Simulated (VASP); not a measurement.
# Si (I4_1/amd) in VASP: notebook

Runs on Si. Level: r2SCAN. Tasks: single point.

Everything below comes from runs of VASP 6.6.1. Logs are shortened: lines on timing, memory, paths and dates and some standing lists are left out, and cuts for length are marked.

### Step 1. The cell of the first run

Symmetry: I4_1/amd, No. 141, tetragonal system. Conventional cell: a = 3.994 Å, b = 3.994 Å, c = 4.996 Å, α = 90.00°, β = 90.00°, γ = 90.00°. Within 3.1 Å of Si (site symmetry -4m2) lie 4 Si at 2.36 Å.

### Step 2. Single point, r2SCAN (strain +0.040 along x and y, -0.080 along z)

File POSCAR:

```
Si
1.0
    0.0000000000      2.8240888000      2.4982324000
    2.8240888000      0.0000000000      2.4982324000
    2.8240888000      2.8240888000      0.0000000000
Si
2
Direct
    0.5000000000      0.5000000000      0.5000000000
    0.7500000000      0.7500000000      0.7500000000
```

File INCAR.step1:

```
PREC     = Accurate       # precision mode
ENCUT    = 550            # plane-wave cutoff, eV
ISMEAR   = 0              # smearing method
SIGMA    = 0.05           # smearing width, eV
LREAL    = False          # projectors in reciprocal space
LASPH    = True           # aspherical terms in the spheres
NELM     = 120            # most SCF steps
NBANDS   = 11             # bands
GGA      = PE             # functional
ALGO     = Normal         # electronic algorithm
EDIFF    = 1E-5           # SCF threshold, eV
LWAVE    = True           # write WAVECAR
LCHARG   = False          # write CHGCAR
GGA_COMPAT= False
```

File INCAR.step2:

```
PREC     = Accurate       # precision mode
ENCUT    = 550            # plane-wave cutoff, eV
EDIFF    = 1E-6           # SCF threshold, eV
ISMEAR   = 0              # smearing method
SIGMA    = 0.05           # smearing width, eV
LREAL    = False          # projectors in reciprocal space
LASPH    = True           # aspherical terms in the spheres
NELM     = 120            # most SCF steps
ALGO     = Normal         # electronic algorithm
ISIF     = 2              # what is computed and relaxed
LWAVE    = False          # write WAVECAR
LCHARG   = False          # write CHGCAR
METAGGA  = R2SCAN         # meta-GGA
LMIXTAU  = True         
NBANDS   = 11             # bands
ISTART   = 1            
GGA_COMPAT= False
```

File KPOINTS:

```
Automatic mesh
0
Gamma
  10 10 10
```

Potentials or basis: VASP PAW PBE potentials, release 64 (Si).

The run is started by

```sh
> cat potpaw_PBE.64/Si/POTCAR > POTCAR
> cp INCAR.step1 INCAR
> mpirun -np 1 vasp_std > vasp.out
> cp INCAR.step2 INCAR
> mpirun -np 1 vasp_std > vasp.out
```

OUTCAR:

```text
PREC = Accurate
   ENCUT = 550
   EDIFF = 1E-6
   ISMEAR = 0
   LREAL = False
   LASPH = True
   NELM = 120
   ISIF = 2
   METAGGA = R2SCAN
   ISTART = 1

 ion  position               nearest neighbor table
   1  0.500  0.500  0.500-   2 2.36   2 2.36   2 2.36   2 2.36
   2  0.750  0.750  0.750-   1 2.36   1 2.36   1 2.36   1 2.36

  LATTYP: Found a body centered tetragonal cell.
 ALAT       =     3.9938646823
 C/A-ratio  =     1.2510350744

  Lattice vectors:

 A1 = (   0.0000000000,  -2.8240888000,  -2.4982324000)
 A2 = (   0.0000000000,   2.8240888000,  -2.4982324000)
 A3 = (   2.8240888000,   0.0000000000,   2.4982324000)

Analysis of symmetry for initial positions (statically):
=====================================================================
 Subroutine PRICEL returns:
 Original cell was already a primitive cell.

 Routine SETGRP: Setting up the symmetry group for a
 body centered tetragonal supercell.

 Subroutine GETGRP returns: Found 16 space group operations
 (whereof  8 operations were pure point group operations)
 out of a pool of 16 trial point group operations.

The static configuration has the point symmetry D_2d.
 The point group associated with its full space group is D_4h.

Analysis of symmetry for dynamics (positions and initial velocities):
=====================================================================
 Subroutine PRICEL returns:
 Original cell was already a primitive cell.

 Routine SETGRP: Setting up the symmetry group for a
 body centered tetragonal supercell.

 Subroutine GETGRP returns: Found 16 space group operations
 (whereof  8 operations were pure point group operations)
 out of a pool of 16 trial point group operations.

The dynamic configuration has the point symmetry D_2d.
 The point group associated with its full space group is D_4h.

 Subroutine INISYM returns: Found 16 space group operations
 (whereof  8 operations are pure point group operations),
 and found     1 'primitive' translations

----------------------------------------------------------------------------------------

                                     Primitive cell

  volume of cell :      39.8492

  direct lattice vectors                    reciprocal lattice vectors
     0.000000000  2.824088800  2.498232400    -0.177048257  0.177048257  0.200141508
     2.824088800  0.000000000  2.498232400     0.177048257 -0.177048257  0.200141508
     2.824088800  2.824088800  0.000000000     0.177048257  0.177048257 -0.200141508

  length of vectors
     3.770496343  3.770496343  3.993864682     0.320544527  0.320544527  0.320544527

  position of ions in fractional coordinates (direct lattice)
     0.500000000  0.500000000  0.500000000
     0.750000000  0.750000000  0.750000000

  ion indices of the primitive-cell ions
   primitive index   ion index
                 1           1
                 2           2

----------------------------------------------------------------------------------------

 KPOINTS: Automatic mesh

Automatic generation of k-mesh.
 Grid dimensions read from file:
 generate k-points for:   10   10   10

 Generating k-lattice:

  Cartesian coordinates                     Fractional coordinates (reciprocal lattice)
    -0.017704826  0.017704826  0.020014151     0.100000000  0.000000000  0.000000000
     0.017704826 -0.017704826  0.020014151     0.000000000  0.100000000  0.000000000
     0.017704826  0.017704826 -0.020014151    -0.000000000 -0.000000000  0.100000000

  Length of vectors
     0.032054453  0.032054453  0.032054453

  Shift w.r.t. Gamma in fractional coordinates (k-lattice)
     0.000000000  0.000000000  0.000000000

 Subroutine IBZKPT returns following result:
 ===========================================

 Found    102 irreducible k-points:

 Following reciprocal coordinates:
            Coordinates               Weight
  0.000000  0.000000  0.000000      1.000000
  0.100000 -0.000000  0.000000      8.000000
  0.200000 -0.000000  0.000000      8.000000
  0.300000  0.000000  0.000000      8.000000
  0.400000  0.000000  0.000000      8.000000
  0.500000 -0.000000  0.000000      4.000000
[... 16 lines left out ...]
  0.300000  0.300000  0.000000      2.000000
  0.400000  0.300000  0.000000      8.000000
 [... further k-points ...]
   k-points           NKPTS =    102   k-points in BZ     NKDIM =    102   number of bands    NBANDS=     11
   number of dos      NEDOS =    301   number of ions     NIONS =      2
   total plane-waves  NPLWV =  28800
   dimension x,y,z NGX =    30 NGY =   30 NGZ =   32
   dimension x,y,z NGXF=    60 NGYF=   60 NGZF=   64
   ions per type =               2
   NGX,Y,Z   is equivalent  to a cutoff of  13.23, 13.23, 13.32 a.u.
   NGXF,Y,Z  is equivalent  to a cutoff of  26.45, 26.45, 26.64 a.u.
 SYSTEM =  unknown system
   PREC   = accura    normal or accurate (medium, high low for compatibility)
   ISTART =      1    job   : 0-new  1-cont  2-samecut
   ICHARG =      0    charge: 1-file 2-atom 10-const
   ISPIN  =      1    spin polarized calculation?
   LNONCOLLINEAR =      F non collinear calculations
   LSORBIT =      F    spin-orbit coupling
   LASPH  =      T    aspherical Exc in radial PAW
   ENCUT  =  550.0 eV  40.42 Ry    6.36 a.u.   7.21  7.21  7.64*2*pi/ulx,y,z
   NELM   =    120;   NELMIN=  2; NELMDL=  0     # of ELM steps
   EDIFF  = 0.1E-05   stopping-criterion for ELM
   LREAL  =      F    real-space projection
   EDIFFG = 0.1E-04   stopping-criterion for IOM
   NSW    =      0    number of steps for IOM
   IBRION =     -1    ionic relax: 0-MD 1-quasi-New 2-CG
   NFREE  =      0    steps in history (QN), initial steepest desc. (CG)
   ISIF   =      2    stress and relaxation
   ISYM   =      2    0-nonsym 1-usesym 2-fastsym
   POTIM  = 0.5000    time-step for ionic-motion
   TEBEG  =    0.0;   TEEND  =   0.0 temperature during run
   PSTRESS=    0.0 pullay stress
   NELECT =       8.0000    total number of electrons
   NUPDOWN=      -1.0000    fix difference up-down
   EMIN   =  10.00;   EMAX   =-10.00  energy-range for DOS
   EFERMI =   0.00;   METHOD = LEGACY
   ISMEAR =     0;   SIGMA  =   0.05  broadening in eV -4-tet -1-fermi 0-gaus
   EFERMI_NEDOS =   21; number of points for ismear=-14 and -15
   IALGO  =     38    algorithm
   IMIX   =      4    mixing-type and parameters
     AMIX     =   0.40;   BMIX     =  1.00
     AMIX_MAG =   1.60;   BMIX_MAG =  1.00
  volume/ion in A,a.u.               =      19.92       134.46
  Fermi-wavevector in a.u.,A,eV,Ry     =   0.958587  1.811467 12.502251  0.918890
  Thomas-Fermi vector in A             =   2.087708
   LORBIT       =      0    0 simple, 1 ext, 2 COOP (PROOUT), +10 PAW based schemes
   METAGGA = R2SCAN    functional components
   LHFCALC =     F    Hartree Fock is set to
   AEXX    =    0.0000 exact exchange contribution
   IVDW    =     0    specifies the selected vdW correction
   LEPSILON=     F    determine dielectric tensor
   LRPA    =     F    only Hartree local field effects (RPA)
 non-spin polarized calculation
 Gauss-broadening in eV      SIGMA  =   0.05
  energy-cutoff  :      550.00
  volume of cell :       39.85
 maximum number of plane-waves:      1186
 NGX is ok and might be reduce to    30

 number of electron       8.0000000 magnetization

 Free energy of the ion-electron system (eV)
  ---------------------------------------------------
  ext. energy  EPLUGINS =         0.00000000
  ---------------------------------------------------
  free energy    TOTEN  =       -17.43358149 eV

  energy without entropy =      -17.43343916  energy(sigma->0) =      -17.43351032

 E-fermi :   6.0147     XC(G=0):  -9.8887

 val. band max:        5.9763822471   @ k =   0.1000  -0.0000   0.0000
 cond. band min:       6.0714392070   @ k =   0.5000   0.5000   0.0000
 fundamental gap:      0.0950569599
 Fermi energy:         6.0146983030

 k-point     1 :       0.0000    0.0000    0.0000
  band No.  band energies     occupation
      1      -6.7513      2.00000
      2       5.5503      2.00000
      3       5.5503      2.00000
      4       6.3562      0.00000
      5       8.3011      0.00000
      6       8.8149      0.00000
      7       8.8149      0.00000
      8       9.6852      0.00000
      9      12.8344      0.00000
     10      14.5602      0.00000
     11      14.7783      0.00000

 k-point     2 :       0.1000   -0.0000    0.0000
  band No.  band energies     occupation
      1      -6.6119      2.00000
      2       4.5907      2.00000
      3       5.3036      2.00000
      4       5.9764      1.72152
      5       8.3925      0.00000
      6       9.0519      0.00000
      7       9.0889      0.00000
      8      10.5957      0.00000
      9      12.6614      0.00000
     10      14.2229      0.00000
     11      15.1185      0.00000

 k-point     3 :       0.2000   -0.0000    0.0000
  band No.  band energies     occupation
      1      -6.2001      2.00000
      2       2.7013      2.00000
      3       4.8149      2.00000
      4       5.5992      2.00000
      5       8.1115      0.00000
      6       9.4022      0.00000
      7       9.5947      0.00000
      8      12.3789      0.00000
      9      12.8515      0.00000
     10      13.6681      0.00000
     11      16.0264      0.00000

 k-point     4 :       0.3000    0.0000    0.0000
  band No.  band energies     occupation
      1      -5.5442      2.00000
      2       0.8299      2.00000
      3       4.3697      2.00000
      4       5.3100      2.00000
      5       7.6886      0.00000
      6       9.2773      0.00000
      7      10.1441      0.00000
      8      13.5258      0.00000
      9      14.0346      0.00000
     10      14.2551      0.00000
     11      16.0071      0.00000
[... 239 lines left out ...]
 k-point    22 :      -0.2000    0.2000    0.0000
  band No.  band energies     occupation
      1      -5.4065      2.00000
      2       1.3825      2.00000
      3       3.1821      2.00000
      4       4.3202      2.00000
      5       8.3002      0.00000
      6      10.2359      0.00000
      7      11.0767      0.00000
      8      12.0615      0.00000
      9      12.2208      0.00000
     10      16.2908      0.00000
     11      16.8918      0.00000

 k-point    23 :       0.3000    0.3000    0.0000
  band No.  band energies     occupation
      1      -4.8763      2.00000
      2       1.7670      2.00000
      3       2.9388      2.00000
      4       2.9388      2.00000
      5       6.1200      0.00289
      6       8.5981      0.00000
      7      12.9305      0.00000
      8      12.9305      0.00000
      9      15.0013      0.00000
     10      16.2973      0.00000
     11      20.2659      0.00000

 k-point    24 :       0.4000    0.3000    0.0000
  band No.  band energies     occupation
      1      -4.1675      2.00000
      2       0.5292      2.00000
      3       2.5712      2.00000
      4       2.6729      2.00000
      5       6.3046      0.00000
      6       8.0271      0.00000
      7      13.1246      0.00000
      8      13.3487      0.00000
      9      16.5699      0.00000
     10      17.8207      0.00000
     11      19.4047      0.00000

 [... further k-points ...]
[... 5 lines left out ...]
  --------------------------------------------------------------------------------------
  -------------------------------------------------------------------------------------
  Total       -0.7513862     -0.7513862      1.8379296      0.0000000     -0.0000000      0.0000000
  in kB      -30.2102456    -30.2102456     73.8958285      0.0000000     -0.0000000      0.0000000
  external PRESSURE =       4.4917791 kB  Pullay stress =       0.0000000 kB

 VOLUME and BASIS-vectors are now :
 -----------------------------------------------------------------------------
  energy-cutoff  :      550.00
  volume of cell :       39.85
      direct lattice vectors                 reciprocal lattice vectors
     0.000000000  2.824088800  2.498232400    -0.177048257  0.177048257  0.200141508
     2.824088800  0.000000000  2.498232400     0.177048257 -0.177048257  0.200141508
     2.824088800  2.824088800  0.000000000     0.177048257  0.177048257 -0.200141508

 POSITION                                       TOTAL-FORCE (eV/Angst)
 -----------------------------------------------------------------------------------
      2.82409      2.82409      2.49823        -0.000000     -0.000000     -0.000000
      4.23613      4.23613      3.74735         0.000000      0.000000      0.000000
 -----------------------------------------------------------------------------------
    total drift:                                0.000000     -0.000000     -0.000000

  FREE ENERGIE OF THE ION-ELECTRON SYSTEM (eV)
  ---------------------------------------------------
  free  energy   TOTEN  =       -17.4335814888 eV

  energy  without entropy=      -17.4334391602  energy(sigma->0) =      -17.43351032
```

Wall time 3.2 min (1 thread of Intel Xeon 8481C, shared host); peak memory 0.19 GiB.

Results:

- Free energy: -17.4336 eV
- Pressure: 0.4 GPa
- Band gap on the k mesh: zero (bands 4 and 5 overlap by 0.55 eV)

Stress tensor (GPa, compression positive):
```
-3.02  0.00  0.00
 0.00 -3.02  0.00
 0.00  0.00  7.39
```

Levels at points of the mesh, in eV from the Fermi level:
```tsv
k point	band 2	band 3	band 4	band 5	band 6	band 7
(0.00, 0.00, 0.00)	-0.46	-0.46	0.34	2.29	2.80	2.80
(0.50, 0.00, 0.00)	-7.49	-2.04	-0.94	1.26	2.92	4.37
(0.50, 0.50, 0.00)	-7.87	-3.84	-3.84	0.06	0.06	10.50
(0.50, 0.00, 0.50)	-8.62	-2.85	-2.85	1.10	1.10	9.44
```

Caveat: the cell differs from its parent crystal (strain +0.040 along x and y, -0.080 along z); the stress differs along the axes, from -3 to 7 GPa; semilocal functionals underestimate gaps, and a narrow one can read as zero; the PAW data sets were made with another functional, which shifts forces and pressure a little.

### Step 3. Single point, r2SCAN (strain -0.040 along x and y, -0.080 along z)

File POSCAR:

```
Si
1.0
    0.0000000000      2.6068512000      2.4982324000
    2.6068512000      0.0000000000      2.4982324000
    2.6068512000      2.6068512000      0.0000000000
Si
2
Direct
    0.5000000000      0.5000000000      0.5000000000
    0.7500000000      0.7500000000      0.7500000000
```

File INCAR.step1:

```
PREC = Accurate ; ENCUT = 550
ISMEAR = 0 ; SIGMA = 0.05
LREAL = F ; LASPH = T
NELM = 120 ; NBANDS = 11
GGA = PE ; ALGO = Normal
EDIFF = 1E-5 ; LWAVE = T
LCHARG = F ; GGA_COMPAT = F
```

File INCAR.step2:

```
PREC = Accurate ; ENCUT = 550
EDIFF = 1E-6 ; ISMEAR = 0
SIGMA = 0.05 ; LREAL = F
LASPH = T ; NELM = 120
ALGO = Normal ; ISIF = 2
LWAVE = F ; LCHARG = F
METAGGA = R2SCAN ; LMIXTAU = T
NBANDS = 11 ; ISTART = 1
GGA_COMPAT = F
```

File KPOINTS:

```
regular mesh
0
Gamma
  10 10 10
```

Potentials or basis: VASP PAW PBE potentials, release 64 (Si).

The run is started by

```sh
> cat potpaw_PBE.64/Si/POTCAR > POTCAR
> cp INCAR.step1 INCAR
> mpirun -np 1 vasp_std > vasp.out
> cp INCAR.step2 INCAR
> mpirun -np 1 vasp_std > vasp.out
```

It used 140 s of CPU time on 1 thread of Intel Xeon 8481C, with other jobs on the host.

The run converged. Its results:

```
Free energy            : -17.1387 eV
Pressure               : 23.3 GPa
Band gap on the k mesh : zero (bands 4 and 5 overlap by 0.05 eV)
```

Stress tensor (GPa, compression positive):
```
22.09  0.00  0.00
 0.00 22.09  0.00
 0.00  0.00 25.86
```

Levels at points of the mesh, in eV from the Fermi level:
```csv
k point,band 1,band 2,band 3,band 4,band 5,band 6,band 7,band 8
"(0.00, 0.00, 0.00)",-13.96,-0.27,-0.27,0.05,2.56,2.71,2.71,5.94
"(0.50, 0.00, 0.00)",-11.03,-8.33,-1.83,-1.35,2.22,3.08,3.65,8.46
"(0.50, 0.50, 0.00)",-8.71,-8.71,-3.92,-3.92,0.12,0.12,12.14,12.14
"(0.50, 0.00, 0.50)",-9.04,-9.04,-3.52,-3.52,0.52,0.52,11.50,11.50
```

Caveat: the cell differs from its parent crystal (strain -0.040 along x and y, -0.080 along z); the cell stands under pressure; semilocal functionals underestimate gaps, and a narrow one can read as zero; the PAW data sets were made with another functional, which shifts forces and pressure a little.

### Step 4. Single point, r2SCAN (strain -0.080 along x and y, +0.040 along z)

File POSCAR:

```
Si
1.0
    0.0000000000      2.4982324000      2.8240888000
    2.4982324000      0.0000000000      2.8240888000
    2.4982324000      2.4982324000      0.0000000000
Si
2
Direct
    0.5000000000      0.5000000000      0.5000000000
    0.7500000000      0.7500000000      0.7500000000
```

File INCAR.step1:

```
  PREC = Accurate
  ENCUT = 550
  ISMEAR = 0
  SIGMA = 0.05
  LREAL = False
  LASPH = True
  NELM = 120
  NBANDS = 11
  GGA = PE
  ALGO = Normal
  EDIFF = 1E-5
  LWAVE = True
  LCHARG = False
  GGA_COMPAT = False
```

File INCAR.step2:

```
  PREC = Accurate
  ENCUT = 550
  EDIFF = 1E-6
  ISMEAR = 0
  SIGMA = 0.05
  LREAL = False
  LASPH = True
  NELM = 120
  ALGO = Normal
  ISIF = 2
  LWAVE = False
  LCHARG = False
  METAGGA = R2SCAN
  LMIXTAU = True
  NBANDS = 11
  ISTART = 1
  GGA_COMPAT = False
```

File KPOINTS:

```
Automatic mesh
0
Gamma
  10 10 10
```

The run is started by

```sh
> cat potpaw_PBE.64/Si/POTCAR > POTCAR
> cp INCAR.step1 INCAR
> mpirun -np 1 vasp_std > vasp.out
> cp INCAR.step2 INCAR
> mpirun -np 1 vasp_std > vasp.out
```

Wall time 2.6 min (1 thread of Intel Xeon 8481C, shared host); peak memory 0.18 GiB.

It converged, with:

```
Free energy            : -17.1809 eV
Pressure               : 16.1 GPa
Band gap on the k mesh : zero (bands 4 and 5 overlap by 0.22 eV)
```

Stress tensor (GPa, compression positive):
```
21.23  0.00  0.00
 0.00 21.23  0.00
 0.00  0.00  5.69
```

Levels at points of the mesh, in eV from the Fermi level:
```
           k point  band 1  band 2  band 3  band 4  band 5  band 6  band 7  band 8  band 9
(0.00, 0.00, 0.00)  -13.79   -1.05    0.09    0.09    2.44    2.44    2.86    4.80    6.80
(0.50, 0.00, 0.00)  -10.96   -8.24   -2.43   -0.91    1.20    3.58    3.82    8.44   10.58
(0.50, 0.50, 0.00)   -9.51   -9.51   -2.89   -2.89    1.12    1.12   11.29   11.29   11.93
(0.50, 0.00, 0.50)   -8.60   -8.60   -3.99   -3.99    0.01    0.01    9.91    9.91   12.12
```

Caveat: the cell differs from its parent crystal (strain -0.080 along x and y, +0.040 along z); the stress differs along the axes, from 6 to 21 GPa; semilocal functionals underestimate gaps, and a narrow one can read as zero; the PAW data sets were made with another functional, which shifts forces and pressure a little.

### Step 5. Overview

```csv
cell,gap on the mesh (eV),pressure (GPa)
"a = 3.770, b = 3.770, c = 3.994 Å, angles 58.0, 58.0, 64.0°, 2 atoms",none,0.4
"a = 3.611, b = 3.611, c = 3.687 Å, angles 59.3, 59.3, 61.4°, 2 atoms",none,23.3
"a = 3.770, b = 3.770, c = 3.533 Å, angles 62.1, 62.1, 55.9°, 2 atoms",none,16.1
```

Alike in all rows: task single point; level r2SCAN; potentials or basis VASP PAW PBE potentials, release 64 (Si); no spin polarisation; k mesh 10 × 10 × 10; cutoff (eV) 550; smearing gaussian 0.05 eV.

Caveats: semilocal functionals underestimate gaps, and a narrow one can read as zero; the PAW data sets were made with another functional, which shifts forces and pressure a little; the stress differs along the axes, from -3 to 7 GPa (at least some runs); the cell stands under pressure (at least some runs); the stress differs along the axes, from 6 to 21 GPa (at least some runs).

Total energies depend on the potentials used, so only differences within one code and one set of settings carry meaning.

The gap in the log of VASP goes by the Fermi energy; the results here count the filled bands.